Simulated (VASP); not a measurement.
# CdH2 (Fm-3m) in VASP: further runs

The runs below take CdH2 through single point, with PBEsol.

Everything below comes from runs of VASP 6.6.1. Logs are shortened: lines on timing, memory, paths and dates and some standing lists are left out, and cuts for length are marked.

**1. The cell of the first run**

The structure is cubic, space group Fm-3m (No. 225). The conventional cell has a = 4.901 Å, b = 4.901 Å, c = 4.901 Å, α = 90.00°, β = 90.00°, γ = 90.00°. Cd (site symmetry m-3m) has 8 H at 2.12 Å within 2.8 Å. H (site symmetry -43m) has 4 Cd at 2.12 Å and 6 H at 2.45 Å within 2.8 Å.

**2. Single point, PBEsol, collinear spin**

Contents of INCAR:

```
PREC = Accurate
ENCUT = 500
EDIFF = 1E-6
ISMEAR = 0
SIGMA = 0.1
LREAL = False
LASPH = True
NELM = 200
ALGO = Normal
ISIF = 2
LWAVE = False
LCHARG = False
ISPIN = 2
MAGMOM = 0.5 0.5 1
LORBIT = 11
GGA = PS
NBANDS = 18
GGA_COMPAT = False
```

Contents of KPOINTS:

```
Automatic mesh
0
Gamma
  14 14 14
```

Contents of POSCAR:

```
CdH2
1.0
    0.0000000000      2.4504638971      2.4504638971
    2.4504638971      0.0000000000      2.4504638971
    2.4504638971      2.4504638971      0.0000000000
Cd H
1 2
Direct
    0.0000000000      0.0000000000      0.0000000000
    0.7500000000      0.7500000000      0.7500000000
    0.2500000000      0.2500000000      0.2500000000
```

Potentials or basis: VASP PAW PBE potentials, release 64 (Cd, H).

Launch:

```bash
cat potpaw_PBE.64/Cd/POTCAR potpaw_PBE.64/H/POTCAR > POTCAR
mpirun -np 1 vasp_std > vasp.out
```

OUTCAR:

```text
PREC = Accurate
   ENCUT = 500
   EDIFF = 1E-6
   ISMEAR = 0
   LREAL = False
   LASPH = True
   NELM = 200
   ISIF = 2
   ISPIN = 2
   LORBIT = 11
   GGA = PS

 ion  position               nearest neighbor table
   1  0.000  0.000  0.000-   2 2.12   2 2.12   2 2.12   2 2.12   3 2.12   3 2.12   3 2.12   3 2.12

   2  0.750  0.750  0.750-   1 2.12   1 2.12   1 2.12   1 2.12
   3  0.250  0.250  0.250-   1 2.12   1 2.12   1 2.12   1 2.12

  LATTYP: Found a face centered cubic cell.
 ALAT       =     4.9009277942

  Lattice vectors:

 A1 = (   0.0000000000,   2.4504638971,   2.4504638971)
 A2 = (   2.4504638971,   0.0000000000,   2.4504638971)
 A3 = (   2.4504638971,   2.4504638971,   0.0000000000)

Analysis of symmetry for initial positions (statically):
=====================================================================
 Subroutine PRICEL returns:
 Original cell was already a primitive cell.

 Routine SETGRP: Setting up the symmetry group for a
 face centered cubic supercell.

 Subroutine GETGRP returns: Found 48 space group operations
 (whereof 48 operations were pure point group operations)
 out of a pool of 48 trial point group operations.

The static configuration has the point symmetry O_h .

Analysis of symmetry for dynamics (positions and initial velocities):
=====================================================================
 Subroutine PRICEL returns:
 Original cell was already a primitive cell.

 Routine SETGRP: Setting up the symmetry group for a
 face centered cubic supercell.

 Subroutine GETGRP returns: Found 48 space group operations
 (whereof 48 operations were pure point group operations)
 out of a pool of 48 trial point group operations.

The dynamic configuration has the point symmetry O_h .

Analysis of structural, dynamic, and magnetic symmetry:
=====================================================================
 Subroutine PRICEL returns:
 Original cell was already a primitive cell.

 Routine SETGRP: Setting up the symmetry group for a
 face centered cubic supercell.

 Subroutine GETGRP returns: Found 24 space group operations
 (whereof 24 operations were pure point group operations)
 out of a pool of 48 trial point group operations.

The overall configuration has the point symmetry T_d .

 Subroutine INISYM returns: Found 24 space group operations
 (whereof 24 operations are pure point group operations),
 and found     1 'primitive' translations

----------------------------------------------------------------------------------------

                                     Primitive cell

  volume of cell :      29.4290

  direct lattice vectors                    reciprocal lattice vectors
     0.000000000  2.450463897  2.450463897    -0.204042998  0.204042998  0.204042998
     2.450463897  0.000000000  2.450463897     0.204042998 -0.204042998  0.204042998
     2.450463897  2.450463897  0.000000000     0.204042998  0.204042998 -0.204042998

  length of vectors
     3.465479277  3.465479277  3.465479277     0.353412839  0.353412839  0.353412839

  position of ions in fractional coordinates (direct lattice)
     0.000000000  0.000000000  0.000000000
     0.750000000  0.750000000  0.750000000
     0.250000000  0.250000000  0.250000000

  ion indices of the primitive-cell ions
   primitive index   ion index
                 1           1
                 2           2
                 3           3

----------------------------------------------------------------------------------------

 KPOINTS: Automatic mesh

Automatic generation of k-mesh.
 Grid dimensions read from file:
 generate k-points for:   14   14   14

 Generating k-lattice:

  Cartesian coordinates                     Fractional coordinates (reciprocal lattice)
    -0.014574500  0.014574500  0.014574500     0.071428571  0.000000000  0.000000000
     0.014574500 -0.014574500  0.014574500     0.000000000  0.071428571  0.000000000
     0.014574500  0.014574500 -0.014574500     0.000000000  0.000000000  0.071428571

  Length of vectors
     0.025243774  0.025243774  0.025243774

  Shift w.r.t. Gamma in fractional coordinates (k-lattice)
     0.000000000  0.000000000  0.000000000

 Subroutine IBZKPT returns following result:
 ===========================================

 Found    104 irreducible k-points:

 Following reciprocal coordinates:
            Coordinates               Weight
  0.000000  0.000000  0.000000      1.000000
  0.071429  0.000000  0.000000      8.000000
  0.142857  0.000000  0.000000      8.000000
  0.214286  0.000000  0.000000      8.000000
  0.285714  0.000000  0.000000      8.000000
  0.357143  0.000000  0.000000      8.000000
[... 16 lines left out ...]
  0.214286  0.142857  0.000000     24.000000
  0.285714  0.142857  0.000000     24.000000
 [... further k-points ...]
   k-points           NKPTS =    104   k-points in BZ     NKDIM =    104   number of bands    NBANDS=     18
   number of dos      NEDOS =    301   number of ions     NIONS =      3
   total plane-waves  NPLWV =  21952
   dimension x,y,z NGX =    28 NGY =   28 NGZ =   28
   dimension x,y,z NGXF=    56 NGYF=   56 NGZF=   56
   ions per type =               1   2
   NGX,Y,Z   is equivalent  to a cutoff of  13.43, 13.43, 13.43 a.u.
   NGXF,Y,Z  is equivalent  to a cutoff of  26.86, 26.86, 26.86 a.u.
 SYSTEM =  unknown system
   PREC   = accura    normal or accurate (medium, high low for compatibility)
   ISTART =      0    job   : 0-new  1-cont  2-samecut
   ICHARG =      2    charge: 1-file 2-atom 10-const
   ISPIN  =      2    spin polarized calculation?
   LNONCOLLINEAR =      F non collinear calculations
   LSORBIT =      F    spin-orbit coupling
   LASPH  =      T    aspherical Exc in radial PAW
   ENCUT  =  500.0 eV  36.75 Ry    6.06 a.u.   6.32  6.32  6.32*2*pi/ulx,y,z
   NELM   =    200;   NELMIN=  2; NELMDL= -5     # of ELM steps
   EDIFF  = 0.1E-05   stopping-criterion for ELM
   LREAL  =      F    real-space projection
   EDIFFG = 0.1E-04   stopping-criterion for IOM
   NSW    =      0    number of steps for IOM
   IBRION =     -1    ionic relax: 0-MD 1-quasi-New 2-CG
   NFREE  =      0    steps in history (QN), initial steepest desc. (CG)
   ISIF   =      2    stress and relaxation
   ISYM   =      2    0-nonsym 1-usesym 2-fastsym
   POTIM  = 0.5000    time-step for ionic-motion
   TEBEG  =    0.0;   TEEND  =   0.0 temperature during run
   PSTRESS=    0.0 pullay stress
   NELECT =      14.0000    total number of electrons
   NUPDOWN=      -1.0000    fix difference up-down
   EMIN   =  10.00;   EMAX   =-10.00  energy-range for DOS
   EFERMI =   0.00;   METHOD = LEGACY
   ISMEAR =     0;   SIGMA  =   0.10  broadening in eV -4-tet -1-fermi 0-gaus
   EFERMI_NEDOS =   21; number of points for ismear=-14 and -15
   IALGO  =     38    algorithm
   IMIX   =      4    mixing-type and parameters
     AMIX     =   0.40;   BMIX     =  1.00
     AMIX_MAG =   1.60;   BMIX_MAG =  1.00
  volume/ion in A,a.u.               =       9.81        66.20
  Fermi-wavevector in a.u.,A,eV,Ry     =   1.277985  2.415042 22.221668  1.633247
  Thomas-Fermi vector in A             =   2.410554
   LORBIT       =     11    0 simple, 1 ext, 2 COOP (PROOUT), +10 PAW based schemes
   GGA     = PS    functional components
   LHFCALC =     F    Hartree Fock is set to
   AEXX    =    0.0000 exact exchange contribution
   IVDW    =     0    specifies the selected vdW correction
   LEPSILON=     F    determine dielectric tensor
   LRPA    =     F    only Hartree local field effects (RPA)
 spin polarized calculation
 Gauss-broadening in eV      SIGMA  =   0.10
  energy-cutoff  :      500.00
  volume of cell :       29.43
 maximum number of plane-waves:       760
 NGX is ok and might be reduce to    28

 number of electron      14.0000005 magnetization      -0.0017434

 number of electron      14.0000005 magnetization       0.0001251

 Free energy of the ion-electron system (eV)
  ---------------------------------------------------
  ext. energy  EPLUGINS =         0.00000000
  ---------------------------------------------------
  free energy    TOTEN  =        -6.14478164 eV

  energy without entropy =       -6.14047500  energy(sigma->0) =       -6.14262832

 E-fermi :   2.1481     XC(G=0): -10.7205

 val. band max:        2.1473339739   @ k =  -0.3571   0.3571   0.0000
 cond. band min:       2.1689411979   @ k =   0.5000   0.4286   0.0000
 fundamental gap:      0.0216072241
 Fermi energy:         2.1480684577

 spin component 1

 k-point     1 :       0.0000    0.0000    0.0000
  band No.  band energies     occupation
      1      -8.3880      1.00000
      2      -6.7916      1.00000
      3      -6.7916      1.00000
      4      -6.7916      1.00000
      5      -6.4382      1.00000
      6      -6.4382      1.00000
[... 10 lines left out ...]
     17      18.4541      0.00000
     18      18.9995      0.00000

 k-point     2 :       0.0714    0.0000    0.0000
  band No.  band energies     occupation
      1      -8.2927      1.00000
      2      -6.8199      1.00000
      3      -6.7780      1.00000
      4      -6.7780      1.00000
      5      -6.4408      1.00000
      6      -6.4408      1.00000
[... 10 lines left out ...]
     17      19.0849      0.00000
     18      19.6388      0.00000

 k-point     3 :       0.1429    0.0000    0.0000
  band No.  band energies     occupation
      1      -8.0281      1.00000
      2      -6.8730      1.00000
      3      -6.7445      1.00000
      4      -6.7445      1.00000
      5      -6.4426      1.00000
      6      -6.4426      1.00000
[... 412 lines left out ...]
 k-point    23 :       0.2143    0.1429    0.0000
  band No.  band energies     occupation
      1      -7.5831      1.00000
      2      -7.0723      1.00000
      3      -6.6503      1.00000
      4      -6.6458      1.00000
      5      -6.4895      1.00000
      6      -6.3780      1.00000
[... 10 lines left out ...]
     17      20.5060      0.00000
     18      23.0308      0.00000

 k-point    24 :       0.2857    0.1429    0.0000
  band No.  band energies     occupation
      1      -7.3916      1.00000
      2      -7.0219      1.00000
      3      -6.6471      1.00000
      4      -6.6222      1.00000
      5      -6.3397      1.00000
      6      -6.2499      1.00000
[... 10 lines left out ...]
     17      22.4006      0.00000
     18      24.9845      0.00000

 [... further k-points ...]

 spin component 2

 k-point     1 :       0.0000    0.0000    0.0000
  band No.  band energies     occupation
      1      -8.3879      1.00000
      2      -6.7915      1.00000
      3      -6.7915      1.00000
      4      -6.7915      1.00000
      5      -6.4381      1.00000
      6      -6.4381      1.00000
[... 10 lines left out ...]
     17      18.4541      0.00000
     18      18.9995      0.00000

 k-point     2 :       0.0714    0.0000    0.0000
  band No.  band energies     occupation
      1      -8.2927      1.00000
      2      -6.8198      1.00000
      3      -6.7778      1.00000
      4      -6.7778      1.00000
      5      -6.4407      1.00000
      6      -6.4407      1.00000
[... 10 lines left out ...]
     17      19.0849      0.00000
     18      19.6388      0.00000

 k-point     3 :       0.1429    0.0000    0.0000
  band No.  band energies     occupation
      1      -8.0280      1.00000
      2      -6.8728      1.00000
      3      -6.7444      1.00000
      4      -6.7444      1.00000
      5      -6.4425      1.00000
      6      -6.4425      1.00000
[... 412 lines left out ...]
 k-point    23 :       0.2143    0.1429    0.0000
  band No.  band energies     occupation
      1      -7.5830      1.00000
      2      -7.0721      1.00000
      3      -6.6501      1.00000
      4      -6.6457      1.00000
      5      -6.4894      1.00000
      6      -6.3779      1.00000
[... 10 lines left out ...]
     17      20.5061      0.00000
     18      23.0308      0.00000

 k-point    24 :       0.2857    0.1429    0.0000
  band No.  band energies     occupation
      1      -7.3915      1.00000
      2      -7.0218      1.00000
      3      -6.6470      1.00000
      4      -6.6220      1.00000
      5      -6.3395      1.00000
      6      -6.2498      1.00000
[... 10 lines left out ...]
     17      22.4006      0.00000
     18      24.9845      0.00000

 [... further k-points ...]

------------------------ aborting loop because EDIFF is reached ----------------------------------------

  FORCE on cell =-STRESS in cart. coord.  units (eV):
  Direction    XX          YY          ZZ          XY          YZ          ZX
  --------------------------------------------------------------------------------------
  -------------------------------------------------------------------------------------
  Total        1.0597585      1.0597585      1.0597585     -0.0000000     -0.0000000     -0.0000000
  in kB       57.6955832     57.6955832     57.6955832     -0.0000000     -0.0000000     -0.0000000
  external PRESSURE =      57.6955832 kB  Pullay stress =       0.0000000 kB

 VOLUME and BASIS-vectors are now :
 -----------------------------------------------------------------------------
  energy-cutoff  :      500.00
  volume of cell :       29.43
      direct lattice vectors                 reciprocal lattice vectors
     0.000000000  2.450463897  2.450463897    -0.204042998  0.204042998  0.204042998
     2.450463897  0.000000000  2.450463897     0.204042998 -0.204042998  0.204042998
     2.450463897  2.450463897  0.000000000     0.204042998  0.204042998 -0.204042998

 POSITION                                       TOTAL-FORCE (eV/Angst)
 -----------------------------------------------------------------------------------
      0.00000      0.00000      0.00000         0.000000     -0.000000      0.000000
      3.67570      3.67570      3.67570         0.000000      0.000000     -0.000000
      1.22523      1.22523      1.22523        -0.000000     -0.000000      0.000000
 -----------------------------------------------------------------------------------
    total drift:                                0.000000      0.000000      0.000000

  FREE ENERGIE OF THE ION-ELECTRON SYSTEM (eV)
  ---------------------------------------------------
  free  energy   TOTEN  =        -6.1447816444 eV

  energy  without entropy=       -6.1404750024  energy(sigma->0) =       -6.14262832

 total charge

# of ion       s       p       d       tot
------------------------------------------
    1        0.452   0.308   9.559  10.319
    2        0.487   0.010   0.000   0.498
    3        0.487   0.010   0.000   0.498
--------------------------------------------------
tot          1.427   0.329   9.559  11.314

 magnetization (x)

# of ion       s       p       d       tot
------------------------------------------
    1        0.000  -0.000   0.000   0.000
    2        0.000  -0.000   0.000   0.000
    3        0.000   0.000   0.000   0.000
--------------------------------------------------
tot          0.000  -0.000   0.000   0.000
```

Run time: 2.6 min. Hardware: 1 thread of Intel Xeon 8481C, shared host; peak memory 0.22 GiB.

Results:

| Property | Result |
| --- | --- |
| Free energy | -6.1448 eV |
| Pressure | 5.8 GPa |
| Band gap on the k mesh | zero (filled and empty bands overlap) |
| Net moment | 0.00 μB per cell |
| Valence electrons inside the program's atomic spheres | Cd 10.32; H 0.50 |

Caveat: the cell stands under pressure; the PAW data sets were made with another functional, which shifts forces and pressure a little.

**3. Single point, PBEsol (Mg replaced by Cd, lengths x 1.009, strained)**

Contents of INCAR:

```
SYSTEM = CdH2
ALGO     = Normal         ! electronic algorithm
EDIFF    = 1E-6           ! SCF threshold, eV
ENCUT    = 500            ! plane-wave cutoff, eV
GGA      = PS             ! functional
GGA_COMPAT= .FALSE.      
ISIF     = 2              ! what is computed and relaxed
ISMEAR   = 0              ! smearing method
LASPH    = .TRUE.         ! aspherical terms in the spheres
LCHARG   = .FALSE.        ! write CHGCAR
LREAL    = .FALSE.        ! projectors in reciprocal space
LWAVE    = .FALSE.        ! write WAVECAR
NBANDS   = 14             ! bands
NELM     = 120            ! most SCF steps
PREC     = Accurate       ! precision mode
SIGMA    = 0.1            ! smearing width, eV
```

Contents of KPOINTS:

```
k-points
0
G
  6 6 6
  0 0 0
```

POSCAR is that of step 2.

Potentials or basis: VASP PAW PBE potentials, release 64 (Cd, H).

Launch:

```bash
cat potpaw_PBE.64/Cd/POTCAR potpaw_PBE.64/H/POTCAR > POTCAR
mpirun -np 1 vasp_std > vasp.out
```

It took 6.9 s on 1 thread of Intel Xeon (Emerald Rapids), shared host; peak memory 0.15 GiB.

Results (log left out):

```yaml
Free_energy: -6.1639 eV
Pressure: 5.2 GPa
Band_gap_on_the_k_mesh: zero (bands 7 and 8 overlap by 1.02 eV)
```

Levels at points of the mesh, in eV from the Fermi level:
```
           k point  band 4  band 5  band 6  band 7  band 8  band 9  band 10  band 11
(0.00, 0.00, 0.00)   -9.24   -8.89   -8.89    0.14   10.80   10.80    10.80    11.12
(0.50, 0.00, 0.00)   -8.70   -8.70   -5.97   -4.80    5.77    5.91     8.01     8.01
(0.50, 0.50, 0.00)   -8.67   -8.67   -6.08   -1.13    0.15    3.75     3.75     7.87
```

Caveat: the k points lie up to 0.37 Å⁻¹ apart, too coarse for converged energies and pressures of a metal; the cell differs from its parent crystal (Mg replaced by Cd, lengths x 1.009, strained); the PAW data sets were made with another functional, which shifts forces and pressure a little.

The gap in the log of VASP goes by the Fermi energy; the results here count the filled bands.